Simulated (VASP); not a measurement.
Wanted: the native input for a VASP 6.6.1 run.

```yaml
Task: single point
Functional: PBEsol
Dispersion: D4
Potentials_or_basis: VASP PAW PBE potentials, release 64 (Y_sv, N)
Cutoff: 600 eV
k_mesh: 9 × 9 × 9
Occupations: fermi-dirac, width 0.05 eV
Spin: no spin polarisation
Dipole_correction: no
Further_INCAR_settings: ALGO = Normal; EDIFF = 1e-06; NBANDS = 15
```

The structure of YN lies in POSCAR:

```
YN
1.0
    0.0000000000      2.6019826089      2.6019826089
    2.6019826089      0.0000000000      2.6019826089
    2.6019826089      2.6019826089      0.0000000000
Y N
1 1
Direct
    0.0000000000      0.0000000000      0.0000000000
    0.2500000000      0.2500000000      0.2500000000
```

One way to write it, as run:

INCAR

```
SYSTEM = YN
PREC     = Accurate       ! precision mode
ENCUT    = 600            ! plane-wave cutoff, eV
EDIFF    = 1E-6           ! SCF threshold, eV
ISMEAR   = -1             ! smearing method
SIGMA    = 0.05           ! smearing width, eV
LREAL    = .False.        ! projectors in reciprocal space
LASPH    = .True.         ! aspherical terms in the spheres
NELM     = 120            ! most SCF steps
ALGO     = Normal         ! electronic algorithm
ISIF     = 2              ! what is computed and relaxed
LWAVE    = .False.        ! write WAVECAR
LCHARG   = .False.        ! write CHGCAR
GGA      = PS             ! functional
IVDW     = 13             ! dispersion correction
NBANDS   = 15             ! bands
GGA_COMPAT= .False.
```

KPOINTS

```
Automatic mesh
0
Gamma
  9 9 9
  0 0 0
```

Potentials or basis: VASP PAW PBE potentials, release 64 (Y_sv, N).

Command:

```sh
$ cat potpaw_PBE.64/Y_sv/POTCAR potpaw_PBE.64/N/POTCAR > POTCAR
$ mpirun -np 1 vasp_std > vasp.out
```

It gave:

```json
{
  "Pressure": "-0.2 GPa",
  "Band gap on the k mesh": "2.12 eV (least direct gap 2.26 eV)",
  "Dispersion energy per atom": "-0.151 eV"
}
```

Caveat: the PAW data sets were made with another functional, which shifts forces and pressure a little; an odd mesh through Γ misses points on the zone boundary, where band edges can lie.

It took 29 s on 1 thread of AMD EPYC 7R43 64-Core Processor (Zen 3) (shared host), peak memory 0.17 GiB.
